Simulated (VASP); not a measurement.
# AlCo (Cmmm) in VASP: a series of runs

The runs below take AlCo through single point, with PBEsol.

Everything below comes from runs of VASP 6.6.1. Logs are shortened: lines on timing, memory, paths and dates and some standing lists are left out, and cuts for length are marked.

## 1. The cell of the first run

The structure is orthorhombic, space group Cmmm (No. 65). The conventional cell has a = 5.645 Å, b = 5.645 Å, c = 2.823 Å, α = 90.00°, β = 90.00°, γ = 90.00°. Within 3.3 Å of Al (site symmetry 2mm) lie 6 Al at 2.39 to 3.26 Å and 8 Co at 2.44 to 2.49 Å. Co (site symmetry m2m) has 5 Co at 2.30 to 2.87 Å and 8 Al at 2.44 to 2.49 Å within 3.0 Å.

## 2. Single point, PBEsol (atoms displaced along a vibrational mode)

The input, INCAR:

```
PREC     = Accurate       # precision mode
ENCUT    = 520            # plane-wave cutoff, eV
EDIFF    = 1E-6           # SCF threshold, eV
ISMEAR   = 0              # smearing method
SIGMA    = 0.15           # smearing width, eV
LREAL    = F              # projectors in reciprocal space
LASPH    = T              # aspherical terms in the spheres
NELM     = 80             # most SCF steps
ALGO     = Fast           # electronic algorithm
ISIF     = 2              # what is computed and relaxed
LWAVE    = F              # write WAVECAR
LCHARG   = T              # write CHGCAR
GGA      = PS             # functional
LELF     = T              # ELF
LVHAR    = T            
NBANDS   = 20             # bands
```

The input, KPOINTS:

```
Automatic mesh
0
Gamma
  22 16 16
```

The input, POSCAR:

```
AlCo
1.0
   -2.8225855360      0.0000000000      0.0000000000
    0.0000000000      2.8225855360      2.8225855360
    0.0000000000      2.8225855360     -2.8225855360
Al Co
2 2
Direct
    0.0000000000     -0.0386735036      0.0386735036
    0.0000000000      0.5386735036      0.4613264964
    0.5000000000      0.4535000806     -0.0464999194
    0.5000000000      0.0464999194      0.5464999194
```

Potentials or basis: VASP PAW PBE potentials, release 64 (Al, Co).

The run is started by

```console
cat potpaw_PBE.64/Al/POTCAR potpaw_PBE.64/Co/POTCAR > POTCAR
mpirun -np 1 vasp_std > vasp.out
```

OUTCAR:

```text
PREC = Accurate
   ENCUT = 520
   EDIFF = 1E-6
   ISMEAR = 0
   LREAL = F
   LASPH = T
   NELM = 80
   ISIF = 2
   GGA = PS

 ion  position               nearest neighbor table
   1  0.000  0.961  0.039-   2 2.39   3 2.44   4 2.44   3 2.44   4 2.44   4 2.49   4 2.49   3 2.49
                             3 2.49   2 2.86   2 2.86   2 3.26
   2  0.000  0.539  0.461-   1 2.39   3 2.44   4 2.44   3 2.44   4 2.44   4 2.49   4 2.49   3 2.49
                             3 2.49   1 2.86   1 2.86   1 3.26
   3  0.500  0.454  0.954-   4 2.30   2 2.44   1 2.44   1 2.44   2 2.44   1 2.49   2 2.49   2 2.49
                             1 2.49   4 2.87   4 2.87
   4  0.500  0.046  0.546-   3 2.30   2 2.44   1 2.44   1 2.44   2 2.44   1 2.49   2 2.49   1 2.49
                             2 2.49   3 2.87   3 2.87

  LATTYP: Found a simple tetragonal cell.
 ALAT       =     3.9917387460
 C/A-ratio  =     0.7071067812

  Lattice vectors:

 A1 = (   0.0000000000,   2.8225855360,   2.8225855360)
 A2 = (   0.0000000000,   2.8225855360,  -2.8225855360)
 A3 = (  -2.8225855360,   0.0000000000,   0.0000000000)

Analysis of symmetry for initial positions (statically):
=====================================================================
 Subroutine PRICEL returns:
 Original cell was already a primitive cell.

 Routine SETGRP: Setting up the symmetry group for a
 simple tetragonal supercell.

 Subroutine GETGRP returns: Found  8 space group operations
 (whereof  4 operations were pure point group operations)
 out of a pool of 16 trial point group operations.

The static configuration has the point symmetry C_2v.
 The point group associated with its full space group is D_2h.

Analysis of symmetry for dynamics (positions and initial velocities):
=====================================================================
 Subroutine PRICEL returns:
 Original cell was already a primitive cell.

 Routine SETGRP: Setting up the symmetry group for a
 simple tetragonal supercell.

 Subroutine GETGRP returns: Found  8 space group operations
 (whereof  4 operations were pure point group operations)
 out of a pool of 16 trial point group operations.

The dynamic configuration has the point symmetry C_2v.
 The point group associated with its full space group is D_2h.

 Subroutine INISYM returns: Found  8 space group operations
 (whereof  4 operations are pure point group operations),
 and found     1 'primitive' translations

----------------------------------------------------------------------------------------

                                     Primitive cell

  volume of cell :      44.9750

  direct lattice vectors                    reciprocal lattice vectors
    -2.822585536  0.000000000  0.000000000    -0.354285100  0.000000000  0.000000000
     0.000000000  2.822585536  2.822585536     0.000000000  0.177142550  0.177142550
     0.000000000  2.822585536 -2.822585536     0.000000000  0.177142550 -0.177142550

  length of vectors
     2.822585536  3.991738746  3.991738746     0.354285100  0.250517397  0.250517397

  position of ions in fractional coordinates (direct lattice)
     0.000000000  0.961326496  0.038673504
     0.000000000  0.538673504  0.461326496
     0.500000000  0.453500081  0.953500081
     0.500000000  0.046499919  0.546499919

  ion indices of the primitive-cell ions
   primitive index   ion index
                 1           1
                 2           2
                 3           3
                 4           4

----------------------------------------------------------------------------------------

 KPOINTS: Automatic mesh

Automatic generation of k-mesh.
 Grid dimensions read from file:
 generate k-points for:   22   16   16

 Generating k-lattice:

  Cartesian coordinates                     Fractional coordinates (reciprocal lattice)
    -0.016103868  0.000000000  0.000000000     0.045454545  0.000000000  0.000000000
     0.000000000  0.011071409  0.011071409     0.000000000  0.062500000  0.000000000
     0.000000000  0.011071409 -0.011071409     0.000000000  0.000000000  0.062500000

  Length of vectors
     0.016103868  0.015657337  0.015657337

  Shift w.r.t. Gamma in fractional coordinates (k-lattice)
     0.000000000  0.000000000  0.000000000

 Subroutine IBZKPT returns following result:
 ===========================================

 Found    876 irreducible k-points:

 Following reciprocal coordinates:
            Coordinates               Weight
  0.000000  0.000000  0.000000      1.000000
  0.045455  0.000000  0.000000      2.000000
  0.090909  0.000000  0.000000      2.000000
  0.136364  0.000000  0.000000      2.000000
  0.181818  0.000000  0.000000      2.000000
  0.227273  0.000000  0.000000      2.000000
[... 16 lines left out ...]
  0.454545  0.062500  0.000000      8.000000
  0.500000  0.062500  0.000000      4.000000
 [... further k-points ...]
   k-points           NKPTS =    876   k-points in BZ     NKDIM =    876   number of bands    NBANDS=     20
   number of dos      NEDOS =    301   number of ions     NIONS =      4
   total plane-waves  NPLWV =  21600
   dimension x,y,z NGX =    24 NGY =   30 NGZ =   30
   dimension x,y,z NGXF=    48 NGYF=   60 NGZF=   60
   ions per type =               2   2
   NGX,Y,Z   is equivalent  to a cutoff of  14.14, 12.49, 12.49 a.u.
   NGXF,Y,Z  is equivalent  to a cutoff of  28.27, 24.99, 24.99 a.u.
 SYSTEM =  unknown system
   PREC   = accura    normal or accurate (medium, high low for compatibility)
   ISTART =      0    job   : 0-new  1-cont  2-samecut
   ICHARG =      2    charge: 1-file 2-atom 10-const
   ISPIN  =      1    spin polarized calculation?
   LNONCOLLINEAR =      F non collinear calculations
   LSORBIT =      F    spin-orbit coupling
   LASPH  =      T    aspherical Exc in radial PAW
   ENCUT  =  520.0 eV  38.22 Ry    6.18 a.u.   5.25  7.42  7.42*2*pi/ulx,y,z
   NELM   =     80;   NELMIN=  2; NELMDL= -5     # of ELM steps
   EDIFF  = 0.1E-05   stopping-criterion for ELM
   LREAL  =      F    real-space projection
   EDIFFG = 0.1E-04   stopping-criterion for IOM
   NSW    =      0    number of steps for IOM
   IBRION =     -1    ionic relax: 0-MD 1-quasi-New 2-CG
   NFREE  =      0    steps in history (QN), initial steepest desc. (CG)
   ISIF   =      2    stress and relaxation
   ISYM   =      2    0-nonsym 1-usesym 2-fastsym
   POTIM  = 0.5000    time-step for ionic-motion
   TEBEG  =    0.0;   TEEND  =   0.0 temperature during run
   PSTRESS=    0.0 pullay stress
   NELECT =      24.0000    total number of electrons
   NUPDOWN=      -1.0000    fix difference up-down
   EMIN   =  10.00;   EMAX   =-10.00  energy-range for DOS
   EFERMI =   0.00;   METHOD = LEGACY
   ISMEAR =     0;   SIGMA  =   0.15  broadening in eV -4-tet -1-fermi 0-gaus
   EFERMI_NEDOS =   21; number of points for ismear=-14 and -15
   IALGO  =     68    algorithm
   IMIX   =      4    mixing-type and parameters
     AMIX     =   0.40;   BMIX     =  1.00
     AMIX_MAG =   1.60;   BMIX_MAG =  1.00
  volume/ion in A,a.u.               =      11.24        75.88
  Fermi-wavevector in a.u.,A,eV,Ry     =   1.327868  2.509306 23.990236  1.763233
  Thomas-Fermi vector in A             =   2.457148
   LORBIT       =      0    0 simple, 1 ext, 2 COOP (PROOUT), +10 PAW based schemes
   GGA     = PS    functional components
   LHFCALC =     F    Hartree Fock is set to
   AEXX    =    0.0000 exact exchange contribution
   IVDW    =     0    specifies the selected vdW correction
   LEPSILON=     F    determine dielectric tensor
   LRPA    =     F    only Hartree local field effects (RPA)
 non-spin polarized calculation
 RMM-DIIS sequential band-by-band and
 Gauss-broadening in eV      SIGMA  =   0.15
  energy-cutoff  :      520.00
  volume of cell :       44.98
 maximum number of plane-waves:      1248
 NGX is ok and might be reduce to    24
   NGX = 11   NGY = 15   NGZ = 15

 number of electron      23.9999990 magnetization

 Free energy of the ion-electron system (eV)
  ---------------------------------------------------
  ext. energy  EPLUGINS =         0.00000000
  ---------------------------------------------------
  free energy    TOTEN  =       -25.36162185 eV

  energy without entropy =      -25.33159322  energy(sigma->0) =      -25.34660754

 E-fermi :  10.8075     XC(G=0): -12.5179

 val. band max:       10.8070877101   @ k =   0.4091   0.3125   0.3125
 cond. band min:      10.8083161491   @ k =   0.0909  -0.0625   0.0625
 fundamental gap:      0.0012284390
 Fermi energy:        10.8075003380

 k-point     1 :       0.0000    0.0000    0.0000
  band No.  band energies     occupation
      1      -0.4545      2.00000
      2       5.5588      2.00000
      3       7.3876      2.00000
      4       7.8246      2.00000
      5       7.8991      2.00000
      6       7.9161      2.00000
[... 12 lines left out ...]
     19      19.0007      0.00000
     20      19.4941      0.00000

 k-point     2 :       0.0455    0.0000    0.0000
  band No.  band energies     occupation
      1      -0.4147      2.00000
      2       5.5803      2.00000
      3       7.3869      2.00000
      4       7.8635      2.00000
      5       7.8908      2.00000
      6       7.9040      2.00000
[... 12 lines left out ...]
     19      19.0691      0.00000
     20      19.8608      0.00000

 k-point     3 :       0.0909    0.0000    0.0000
  band No.  band energies     occupation
      1      -0.2954      2.00000
      2       5.6437      2.00000
      3       7.3793      2.00000
      4       7.8213      2.00000
      5       7.9146      2.00000
      6       7.9782      2.00000
[... 12 lines left out ...]
     19      19.1068      0.00000
     20      20.6345      0.00000

 k-point     4 :       0.1364    0.0000    0.0000
  band No.  band energies     occupation
      1      -0.0976      2.00000
      2       5.7463      2.00000
      3       7.3504      2.00000
      4       7.7228      2.00000
      5       7.8737      2.00000
      6       7.9945      2.00000
[... 429 lines left out ...]
 k-point    23 :       0.4545    0.0625    0.0000
  band No.  band energies     occupation
      1       3.2990      2.00000
      2       4.7282      2.00000
      3       6.7202      2.00000
      4       6.8612      2.00000
      5       7.1196      2.00000
      6       8.3603      2.00000
[... 12 lines left out ...]
     19      16.7985      0.00000
     20      18.8172      0.00000

 k-point    24 :       0.5000    0.0625    0.0000
  band No.  band energies     occupation
      1       3.9210      2.00000
      2       4.0853      2.00000
      3       6.7186      2.00000
      4       6.8901      2.00000
      5       7.1020      2.00000
      6       8.3730      2.00000
[... 12 lines left out ...]
     19      16.4898      0.00000
     20      18.6866      0.00000

 [... further k-points ...]
[... 5 lines left out ...]
  --------------------------------------------------------------------------------------
  -------------------------------------------------------------------------------------
  Total       -1.2457318      2.0904802      4.6884135      0.0000000      0.0000000      0.0000000
  in kB      -44.3775991     74.4706782    167.0187239      0.0000000      0.0000000      0.0000000
  external PRESSURE =      65.7039343 kB  Pullay stress =       0.0000000 kB

 VOLUME and BASIS-vectors are now :
 -----------------------------------------------------------------------------
  energy-cutoff  :      520.00
  volume of cell :       44.98
      direct lattice vectors                 reciprocal lattice vectors
    -2.822585536  0.000000000  0.000000000    -0.354285100  0.000000000  0.000000000
     0.000000000  2.822585536  2.822585536     0.000000000  0.177142550  0.177142550
     0.000000000  2.822585536 -2.822585536     0.000000000  0.177142550 -0.177142550

 POSITION                                       TOTAL-FORCE (eV/Angst)
 -----------------------------------------------------------------------------------
      0.00000      2.82259      2.60427         0.000000      0.000000      1.485808
      0.00000      2.82259      0.21832         0.000000      0.000000     -1.485808
     -1.41129      3.97138     -1.41129         0.000000      2.219809      0.000000
     -1.41129      1.67379     -1.41129         0.000000     -2.219809      0.000000
 -----------------------------------------------------------------------------------
    total drift:                               -0.000000      0.000000      0.000000

  FREE ENERGIE OF THE ION-ELECTRON SYSTEM (eV)
  ---------------------------------------------------
  free  energy   TOTEN  =       -25.3616218478 eV

  energy  without entropy=      -25.3315932231  energy(sigma->0) =      -25.34660754
```

Run time: 22 min. Hardware: 1 thread of Oxide Virtual Turin-like, shared host; peak memory 0.71 GiB.

Results:

| Property | Result |
| --- | --- |
| Free energy | -25.3616 eV |
| Pressure | 6.6 GPa |
| Largest force | 2.220 eV/Å |
| Band gap on the k mesh | zero (bands 12 and 13 overlap by 0.93 eV) |

Forces in eV/Å, atoms in the order of the input:
```
Al   0.000  0.000  1.486
Al   0.000  0.000 -1.486
Co   0.000  2.220  0.000
Co   0.000 -2.220  0.000
```

Stress tensor (GPa, compression positive):
```
-4.44  0.00  0.00
 0.00  7.45  0.00
 0.00  0.00 16.70
```

Levels at points of the mesh, in eV from the Fermi level:
```csv
k point,band 9,band 10,band 11,band 12,band 13,band 14,band 15,band 16
"(0.00, 0.00, 0.00)",-1.26,-0.81,-0.56,-0.49,-0.01,1.76,3.28,6.09
"(0.50, 0.00, 0.00)",-0.81,-0.25,-0.03,0.14,2.56,2.92,3.19,4.22
"(0.00, 0.50, 0.00)",-1.27,-1.00,-0.95,-0.73,0.49,1.75,3.62,4.79
"(0.50, 0.50, 0.00)",-1.39,-1.04,-0.67,0.29,0.34,0.58,4.66,5.10
"(0.00, 0.50, 0.50)",-1.62,-1.19,-0.56,-0.50,-0.07,0.06,8.47,8.78
"(0.50, 0.50, 0.50)",-1.75,-1.35,-1.00,-0.39,-0.03,-0.02,2.24,2.28
```

Caveat: the cell differs from its parent crystal (atoms displaced along a vibrational mode); the stress differs along the axes, from -4 to 17 GPa; the PAW data sets were made with another functional, which shifts forces and pressure a little; the run has no spin polarisation.

[end of part 1 of 2]
